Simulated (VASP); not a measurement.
Runs of VASP 6.6.1 on AcP. The structure is that of space group Pm-3m (No. 221), or close to it. The cells are those of the table. 

```csv
cell,smearing,gap on the mesh (eV),pressure (GPa)
"a = 3.718 Å, 2 atoms",gaussian 0.05 eV,none,2.9
"a = 3.769 Å, 2 atoms",tetrahedron,none,0.0
"a = 3.794 Å, 2 atoms",gaussian 0.05 eV,none,(b)
"a = 3.699 Å, 2 atoms",gaussian 0.05 eV,none,4.2
"a = 3.744 Å, 2 atoms",gaussian 0.05 eV,none,(a)
```

Alike in all rows: task single point; level PBE; potentials or basis VASP PAW PBE potentials, release 64 (Ac, P); no spin polarisation; k mesh 10 × 10 × 10; cutoff (eV) 500.

Question: Estimate the missing entries.

Answer: (a) 1.4; (b) -1.3.

Caveats: spin-orbit coupling is left out, which moves the levels of the heavy elements; tetrahedron occupations give inexact forces and stress in metals (at least some runs); the cell stands under pressure (at least some runs).

A k mesh can miss the band edges, and the runs leave out spin-orbit coupling on Ac.

A gap of «none» marks levels without a gap at the run's occupations.

Time and hardware: 5 timed runs behind this (PBE single point; inputs of 2 atoms) needed 54 to 63 s of wall time each (median 56 s), on one MPI rank of Intel Xeon 8259CL. Launch command: `mpirun -np 1 vasp_std > vasp.out`. The hosts were shared with other jobs, which can slow a run.
